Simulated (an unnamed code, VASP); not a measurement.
NaH4: VASP beside the unnamed code

File INCAR:

```
PREC     = Accurate       # precision mode
ENCUT    = 1130           # plane-wave cutoff, eV
EDIFF    = 1E-7           # SCF threshold, eV
ISMEAR   = 0              # smearing method
SIGMA    = 0.1            # smearing width, eV
LREAL    = False          # projectors in reciprocal space
LASPH    = True           # aspherical terms in the spheres
NELM     = 120            # most SCF steps
ALGO     = Normal         # electronic algorithm
ISIF     = 3              # what is computed and relaxed
LWAVE    = False          # write WAVECAR
LCHARG   = False          # write CHGCAR
GGA      = PE             # functional
IBRION   = 2              # ionic algorithm
NSW      = 90             # ionic steps
EDIFFG   = -0.04          # ionic threshold
GGA_COMPAT= False        
NELMIN   = 4
```

The input KPOINTS:

```
regular mesh
0
Gamma
  6 6 4
```

Contents of POSCAR:

```
NaH4
1.0
    3.4215189900      0.0000000000      0.0000000000
   -1.7107594900      2.9631223600      0.0000000000
    0.0000000000      0.0000000000      7.3904810100
Na H
1 4
Direct
    0.0000000000      0.0000000000      0.0000000000
    0.3333333300      0.6666666700      0.2500000000
    0.3333333300      0.6666666700      0.7500000000
    0.6666666700      0.3333333300      0.2500000000
    0.6666666700      0.3333333300      0.7500000000
```

Input for the unnamed code:

```yaml
crystal:
  lattice:
    - [3.42151899, 0.0, 0.0]
    - [-1.71075949, 2.96312236, 0.0]
    - [0.0, 0.0, 7.39048101]
  atoms:
    - { symbol: Na, position: [0.0, 0.0, 0.0] }
    - { symbol: H, position: [0.33333333, 0.66666667, 0.25] }
    - { symbol: H, position: [0.33333333, 0.66666667, 0.75] }
    - { symbol: H, position: [0.66666667, 0.33333333, 0.25] }
    - { symbol: H, position: [0.66666667, 0.33333333, 0.75] }
basis:
  ecutwfc: 420
kpoints:
  mp_grid: { grid: [6, 6, 4] }
hamiltonian:
  xc: pbe
scf:
  occupations: { method: gaussian, width: 0.1 }
  lower_state_search: "off"
output:
  forces: true
  stress: true
  eigenvalues: true
relax:
  adjacent_minimum: "off"
  f_tol: 0.04
  max_steps: 70
  cell: { stress_tol: 0.4 }
```

Change from the starting cell: ordered vacancies on the cation sites of aluminium diboride (P6/mmm, No. 191).

Alike in both runs: task relaxation of cell and atoms; functional PBE; k mesh 6 × 6 × 4; occupations gaussian, width 0.1 eV; no spin polarisation.

|  | VASP | unnamed code |
| --- | --- | --- |
| version | VASP 6.6.1 | unnamed code |
| potentials or method | VASP PAW PBE potentials, release 64 (Na_sv, H) | scalar-relativistic, plane waves, PAW |
| plane-wave cutoff (eV) | 1130 | 420 |
| valence electrons in the cell | 13 | 13 |

The unnamed code gave:

- gap on the k mesh at the Fermi level, each at its own relaxed structure (eV): none
- relaxed volume (Å³/atom): 9.92
- relaxed length of the cell vector where the two differ most in proportion (Å): 6.738

Problem. Which values does VASP return?

Solution. gap on the k mesh at the Fermi level, each at its own relaxed structure (eV): none; relaxed volume (Å³/atom): 9.11; relaxed length of the cell vector where the two differ most in proportion (Å): 6.321.

A gap of «none» marks a metal or a gap that the smearing closes. One of these differences is far larger than is usual between the two programs; its cause wasn't traced.

Noted on VASP's run: the volume moved by over 15 %.

How long it took:

- unnamed code: 5 s of wall time on 1 thread of an Arm Neoverse V2, started by `dft run input.yaml --threads 1 --pin off --max-ram 2048MiB --backend cpu --events-out ev --progress --plain --runs-dir out`.

Each run was timed once on a host shared with other jobs, which can slow it. The unnamed code's time covers its whole relaxation, of 5 steps. The unnamed code was a development build.
